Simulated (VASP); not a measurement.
A run of VASP 6.6.1 is set up as follows.

POSCAR

```
SiC
1.0
   -3.0759982064      0.0000000000      0.0000000000
   -1.5379991032     -2.6638925888      0.0000000000
   -3.4604979822     -1.9979194416     10.0960000000
Si C
4 4
Direct
   -0.1569791667     -0.1569791667      0.6537500000
    0.2180208333      0.2180208333      0.1537500000
   -0.0111458333     -0.0111458333      0.9037500000
    0.3638541667      0.3638541667      0.4037500000
   -0.3013541667     -0.3013541667      0.8462500000
    0.0736458333      0.0736458333      0.3462500000
    0.5944791667      0.5944791667      0.0962500000
    0.2194791667      0.2194791667      0.5962500000
```

Contents of INCAR.step1:

```
SYSTEM = SiC
ALGO     = Normal         ! electronic algorithm
EDIFF    = 1E-4           ! SCF threshold, eV
ENCUT    = 520            ! plane-wave cutoff, eV
GGA      = PE             ! functional
ISMEAR   = 0              ! smearing method
LASPH    = .True.         ! aspherical terms in the spheres
LCHARG   = .False.        ! write CHGCAR
LREAL    = .False.        ! projectors in reciprocal space
LWAVE    = .True.         ! write WAVECAR
NBANDS   = 26             ! bands
NELM     = 60             ! most SCF steps
PREC     = Accurate       ! precision mode
SIGMA    = 0.05           ! smearing width, eV
```

INCAR.step2

```
SYSTEM = SiC
ALGO     = Normal         ! electronic algorithm
EDIFF    = 1E-6           ! SCF threshold, eV
ENCUT    = 520            ! plane-wave cutoff, eV
ISIF     = 2              ! what is computed and relaxed
ISMEAR   = 0              ! smearing method
ISTART   = 1            
LASPH    = .True.         ! aspherical terms in the spheres
LCHARG   = .False.        ! write CHGCAR
LMIXTAU  = .True.       
LREAL    = .False.        ! projectors in reciprocal space
LWAVE    = .False.        ! write WAVECAR
METAGGA  = R2SCAN         ! meta-GGA
NBANDS   = 26             ! bands
NELM     = 60             ! most SCF steps
PREC     = Accurate       ! precision mode
SIGMA    = 0.05           ! smearing width, eV
```

File KPOINTS:

```
k-points
0
Gamma
  8 8 3
  0 0 0
```

Potentials or basis: VASP PAW PBE potentials, release 64 (Si, C).

Launch:

```bash
$ cat potpaw_PBE.64/Si/POTCAR potpaw_PBE.64/C/POTCAR > POTCAR
$ cp INCAR.step1 INCAR
$ mpirun -np 1 vasp_std > vasp.out
$ cp INCAR.step2 INCAR
$ mpirun -np 1 vasp_std > vasp.out
```

(1) Estimate the pressure.

(2) Estimate the band gap on the k mesh.

## Answers

(1) 0.3 GPa.

(2) 0.71 eV (least direct gap 1.39 eV).

Caveat: the cell differs from its parent crystal (the part above a cut slid along it); the stress differs along the axes, from -4 to 7 GPa; semilocal functionals underestimate gaps, and a narrow one can read as zero; the PAW data sets were made with another functional, which shifts forces and pressure a little.

Cost: the r2SCAN single point behind this (8 atoms in its input) needed 8.4 min on one MPI rank of AMD EPYC 7R13 (Zen 3). The host was shared, so the time is rough.
